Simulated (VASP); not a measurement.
RaF2: single point with PBEsol

Crystal: RaF2.

```
Ra F
1.0
     0.00000    3.16263    3.16263
     3.16263    0.00000    3.16263
     3.16263    3.16263    0.00000
Ra F
1 2
Direct
  0.00000 0.00000 0.00000
  0.75000 0.75000 0.75000
  0.25000 0.25000 0.25000
```

- Program: VASP 6.6.1
- Task: single point
- Functional: PBEsol
- Potentials or basis: VASP PAW PBE potentials, release 64 (Ra_sv, F)
- Cutoff: 520 eV
- k mesh: 7 × 7 × 7
- Occupations: gaussian, width 0.01 eV
- Spin: no spin polarisation
- Dipole correction: no
- Further INCAR settings: ALGO = Fast; EDIFF = 1e-06; NBANDS = 19

The pressure is 0.0 GPa and the band gap on the k mesh is 6.02 eV (least direct gap 6.19 eV).

Levels at points of the mesh, in eV from the valence-band top:
| k point | band 10 | band 11 | band 12 | band 13 | band 14 | band 15 |
| --- | --- | --- | --- | --- | --- | --- |
| (0.00, 0.00, 0.00) | -0.17 | -0.17 | -0.17 | 6.02 | 9.80 | 9.80 |

It took 41 s on 1 thread of Intel(R) Xeon(R) Platinum 8259CL CPU @ 2.50GHz (Skylake/Cascade Lake), with other jobs on the host, peak memory 0.22 GiB.

Caveat: the PAW data sets were made with another functional, which shifts forces and pressure a little; spin-orbit coupling is left out, which moves the levels of the heavy elements; an odd mesh through Γ misses points on the zone boundary, where band edges can lie.
